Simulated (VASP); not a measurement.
A run of VASP 6.6.1:

The input INCAR:

```
ALGO = Normal ; DIPOL = 0.5 0.5 0.500
EDIFF = 1E-7 ; ENCUT = 520
GGA = PE ; IDIPOL = 3
ISIF = 2 ; ISMEAR = 0
LASPH = T ; LCHARG = T
LDIPOL = T ; LELF = T
LREAL = F ; LVACPOTAV = T
LVHAR = T ; LWAVE = F
NBANDS = 56 ; NELM = 60
PREC = Accurate ; SIGMA = 0.1
```

The input KPOINTS:

```
k-points
0
Gamma
  8 5 1
```

Contents of POSCAR:

```
HgTe
1.0
    4.7019744874      0.0000000000      0.0000000000
    0.0000000000      6.6495960900      0.0000000000
    0.0000000000      0.0000000000     24.4039489748
Hg Te
5 5
Direct
    0.5000000000      0.5495660213      0.3312060045
    0.0000000000     -0.0232017721      0.3975710830
    0.5000000000      0.4945214786      0.4999965958
    0.0000000000     -0.0231205892      0.6024539448
    0.5000000000      0.5495846264      0.6687889262
    0.0000000000      0.7499249002      0.2990522240
    0.5000000000      0.2292198113      0.4059464002
    0.0000000000      0.7443340147      0.4999973220
    0.5000000000      0.2292469673      0.5940365963
    0.0000000000      0.7499245414      0.7009509033
```

Potentials or basis: VASP PAW PBE potentials, release 64 (Hg, Te).

Command:

```console
$ cat potpaw_PBE.64/Hg/POTCAR potpaw_PBE.64/Te/POTCAR > POTCAR
$ mpirun -np 1 vasp_std > vasp.out
```

Hardware: 1 thread of Intel(R) Xeon(R) Platinum 8488C (Sapphire Rapids), with other jobs on the host.

Task: How long does it take, and how much memory?

Result: Wall time 15 min on 1 thread of Intel(R) Xeon(R) Platinum 8488C (Sapphire Rapids) (shared host), peak memory 0.98 GiB. Counts: scf iterations 23, k points 15.
